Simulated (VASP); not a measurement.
# BiS (C2/m) in VASP: a series of runs, part 2 of 2

VASP 6.6.1. Earlier steps stand in the parts before.

### Step 3. Single point, PBEsol (strained)

The input, INCAR:

```
SYSTEM = BiS
  PREC = Accurate
  ENCUT = 500
  EDIFF = 1E-6
  ISMEAR = 0
  SIGMA = 0.1
  LREAL = .FALSE.
  LASPH = .TRUE.
  NELM = 120
  ALGO = Normal
  ISIF = 2
  LWAVE = .FALSE.
  LCHARG = .FALSE.
  GGA = PS
  NBANDS = 29
  GGA_COMPAT = .FALSE.
```

The input, KPOINTS:

```
Automatic mesh
0
G
  10 10 4
  0 0 0
```

The input, POSCAR:

```
BiS
1.0
    2.9946736076     -2.9632516056     -0.0161715734
    2.9946736076      2.9632516056     -0.0161715734
   -1.8062913216      0.0000000000     11.3631365908
Bi S
2 2
Direct
    0.1757344184      0.1757344184      0.3521527750
    0.8242655816      0.8242655816      0.6478472250
    0.7387817073      0.7387817073      0.3862354117
    0.2612182927      0.2612182927      0.6137645883
```

Potentials or basis: VASP PAW PBE potentials, release 64 (Bi_d, S).

Run with:

```
> cat potpaw_PBE.64/Bi_d/POTCAR potpaw_PBE.64/S/POTCAR > POTCAR
> mpirun -np 1 vasp_std > vasp.out
```

OUTCAR:

```text
SYSTEM = BiS
   PREC = Accurate
   ENCUT = 500
   EDIFF = 1E-6
   ISMEAR = 0
   LREAL = .FALSE.
   LASPH = .TRUE.
   NELM = 120
   ISIF = 2
   GGA = PS

 ion  position               nearest neighbor table
   1  0.176  0.176  0.352-   3 2.71   4 2.97   3 3.00   3 3.00   3 3.33
   2  0.824  0.824  0.648-   4 2.71   3 2.97   4 3.00   4 3.00   4 3.33
   3  0.739  0.739  0.386-   1 2.71   2 2.97   1 3.00   1 3.00   1 3.33
   4  0.261  0.261  0.614-   2 2.71   1 2.97   2 3.00   2 3.00   2 3.33

  LATTYP: Found a base centered monoclinic cell.
 ALAT       =     5.9894345429
 B/A-ratio  =     0.9894929427
 C/A-ratio  =     1.9210169966
 COS(beta)  =    -0.1623203429

  Lattice vectors:

 A1 = (   2.9946736076,  -2.9632516056,  -0.0161715734)
 A2 = (   2.9946736076,   2.9632516056,  -0.0161715734)
 A3 = (  -1.8062913216,   0.0000000000,  11.3631365908)

Analysis of symmetry for initial positions (statically):
=====================================================================
 Subroutine PRICEL returns:
 Original cell was already a primitive cell.

 Routine SETGRP: Setting up the symmetry group for a
 base centered monoclinic supercell.

 Subroutine GETGRP returns: Found  4 space group operations
 (whereof  4 operations were pure point group operations)
 out of a pool of  4 trial point group operations.

The static configuration has the point symmetry C_2h.

Analysis of symmetry for dynamics (positions and initial velocities):
=====================================================================
 Subroutine PRICEL returns:
 Original cell was already a primitive cell.

 Routine SETGRP: Setting up the symmetry group for a
 base centered monoclinic supercell.

 Subroutine GETGRP returns: Found  4 space group operations
 (whereof  4 operations were pure point group operations)
 out of a pool of  4 trial point group operations.

The dynamic configuration has the point symmetry C_2h.

[... 120 lines left out ...]
   IMIX   =      4    mixing-type and parameters
     AMIX     =   0.40;   BMIX     =  1.00
     AMIX_MAG =   1.60;   BMIX_MAG =  1.00
  volume/ion in A,a.u.               =      50.37       339.95
  Fermi-wavevector in a.u.,A,eV,Ry     =   0.970659  1.834280 12.819131  0.942180
  Thomas-Fermi vector in A             =   2.100813
   LORBIT       =      0    0 simple, 1 ext, 2 COOP (PROOUT), +10 PAW based schemes
   GGA     = PS    functional components
   LHFCALC =     F    Hartree Fock is set to
   AEXX    =    0.0000 exact exchange contribution
   IVDW    =     0    specifies the selected vdW correction
   LEPSILON=     F    determine dielectric tensor
   LRPA    =     F    only Hartree local field effects (RPA)
 non-spin polarized calculation
 Gauss-broadening in eV      SIGMA  =   0.10
  energy-cutoff  :      500.00
  volume of cell :      201.50
 maximum number of plane-waves:      5133
   NGX = 15   NGY = 15   NGZ = 41

 number of electron      41.9999996 magnetization

 Free energy of the ion-electron system (eV)
  ---------------------------------------------------
  ext. energy  EPLUGINS =         0.00000000
  ---------------------------------------------------
  free energy    TOTEN  =       -17.06918010 eV

  energy without entropy =      -17.05303672  energy(sigma->0) =      -17.06110841

 E-fermi :   1.5591     XC(G=0):  -6.3307

 val. band max:        1.5563399838   @ k =   0.4000   0.3000   0.5000
 cond. band min:       1.5598277266   @ k =  -0.4000   0.3000   0.5000
 fundamental gap:      0.0034877428
 Fermi energy:         1.5591354931

 k-point     1 :       0.0000    0.0000    0.0000
  band No.  band energies     occupation
      1     -21.9313      2.00000
      2     -21.9289      2.00000
      3     -21.9208      2.00000
      4     -21.9160      2.00000
      5     -21.8551      2.00000
      6     -21.8518      2.00000
[... 757 lines left out ...]
     28       6.4632      0.00000
     29       7.0606      0.00000

 [... further k-points ...]

------------------------ aborting loop because EDIFF is reached ----------------------------------------

  FORCE on cell =-STRESS in cart. coord.  units (eV):
  Direction    XX          YY          ZZ          XY          YZ          ZX
  --------------------------------------------------------------------------------------
  -------------------------------------------------------------------------------------
  Total       -4.9300789     -5.4656416     -2.7735755      0.0000000      0.0000000     -0.0804416
  in kB      -39.2004602    -43.4588717    -22.0534885      0.0000000      0.0000000     -0.6396142
  external PRESSURE =     -34.9042735 kB  Pullay stress =       0.0000000 kB

 VOLUME and BASIS-vectors are now :
 -----------------------------------------------------------------------------
  energy-cutoff  :      500.00
  volume of cell :      201.50
      direct lattice vectors                 reciprocal lattice vectors
     2.994673608 -2.963251606 -0.016171573     0.167106549 -0.168733563  0.026563362
     2.994673608  2.963251606 -0.016171573     0.167106549  0.168733563  0.026563362
    -1.806291322  0.000000000 11.363136591     0.000475639  0.000000000  0.088079478

 POSITION                                       TOTAL-FORCE (eV/Angst)
 -----------------------------------------------------------------------------------
      0.41644      0.00000      3.99588        -0.096490      0.000000      0.585093
      3.76661      0.00000      7.33492         0.096490      0.000000     -0.585093
      3.72717      0.00000      4.36495         0.166603      0.000000      0.289297
      0.45589      0.00000      6.96584        -0.166603      0.000000     -0.289297
 -----------------------------------------------------------------------------------
    total drift:                                0.000000     -0.000000     -0.000000

  FREE ENERGIE OF THE ION-ELECTRON SYSTEM (eV)
  ---------------------------------------------------
  free  energy   TOTEN  =       -17.0691800971 eV

  energy  without entropy=      -17.0530367222  energy(sigma->0) =      -17.06110841
```

OSZICAR:

```text
N       E                     dE             d eps       ncg     rms          rms(c)
DAV:   1     0.391429902697E+03    0.39143E+03   -0.19609E+04  7218   0.130E+03
DAV:   2     0.251202094876E+02   -0.36631E+03   -0.35753E+03  7627   0.342E+02
DAV:   3    -0.161200604620E+02   -0.41240E+02   -0.40608E+02  8575   0.136E+02
DAV:   4    -0.177466956790E+02   -0.16266E+01   -0.16164E+01  7864   0.301E+01
DAV:   5    -0.178105973718E+02   -0.63902E-01   -0.63895E-01  9617   0.565E+00    0.900E+00
DAV:   6    -0.170728866334E+02    0.73771E+00   -0.25298E+00  9406   0.690E+00    0.554E+00
DAV:   7    -0.170741287279E+02   -0.12421E-02   -0.24125E-01  8103   0.204E+00    0.154E+00
DAV:   8    -0.170692940611E+02    0.48347E-02   -0.18112E-02  8894   0.825E-01    0.327E-01
DAV:   9    -0.170682185927E+02    0.10755E-02   -0.37769E-03  7909   0.296E-01    0.146E-01
DAV:  10    -0.170684975818E+02   -0.27899E-03   -0.66622E-04  7169   0.133E-01    0.370E-02
DAV:  11    -0.170687752972E+02   -0.27772E-03   -0.30299E-04  7563   0.700E-02    0.294E-02
DAV:  12    -0.170691052764E+02   -0.32998E-03   -0.17755E-04  6844   0.601E-02    0.119E-02
DAV:  13    -0.170691654665E+02   -0.60190E-04   -0.60770E-05  6532   0.351E-02    0.112E-02
DAV:  14    -0.170691784065E+02   -0.12940E-04   -0.11915E-05  6228   0.154E-02    0.617E-03
DAV:  15    -0.170691799033E+02   -0.14969E-05   -0.15614E-06  5712   0.728E-03    0.228E-03
DAV:  16    -0.170691800971E+02   -0.19383E-06   -0.42577E-07  4890   0.342E-03
   1 F= -.17069180E+02 E0= -.17061108E+02  d E =-.161434E-01
```

stdout:

```text
POSCAR found type information on POSCAR BiS
 POSCAR found :  2 types and       4 ions
 scaLAPACK will be used
 -----------------------------------------------------------------------------
|                                                                             |
|                                                                             |
|     You enforced a specific xc type in the INCAR file but a different       |
|     I HOPE YOU KNOW WHAT YOU ARE DOING!                                     |
|                                                                             |
 -----------------------------------------------------------------------------

 LDA part: xc-table for (Slater+PW92), standard interpolation
 POSCAR, INCAR and KPOINTS ok, starting setup
 FFT: planning ... GRIDC
 FFT: planning ... GRID_SOFT
 FFT: planning ... GRID
 WAVECAR not read
 entering main loop
```

Run time: 12 min. Hardware: 1 thread of Oxide Virtual Turin-like, shared host; peak memory 0.6 GiB.

What came out:

```
Free energy            : -17.0692 eV
Pressure               : -3.5 GPa
Largest force          : 0.593 eV/Å
Band gap on the k mesh : zero (bands 21 and 22 overlap by 1.07 eV)
```

Forces in eV/Å, atoms in the order of the input:
```
Bi  -0.096  0.000  0.585
Bi   0.096  0.000 -0.585
S    0.167  0.000  0.289
S   -0.167  0.000 -0.289
```

Caveat: the cell differs from its parent crystal (strained); the cell stands under tension; the PAW data sets were made with another functional, which shifts forces and pressure a little; spin-orbit coupling is left out, which moves the levels of the heavy elements.

The gap in the log of VASP goes by the Fermi energy; the results here count the filled bands.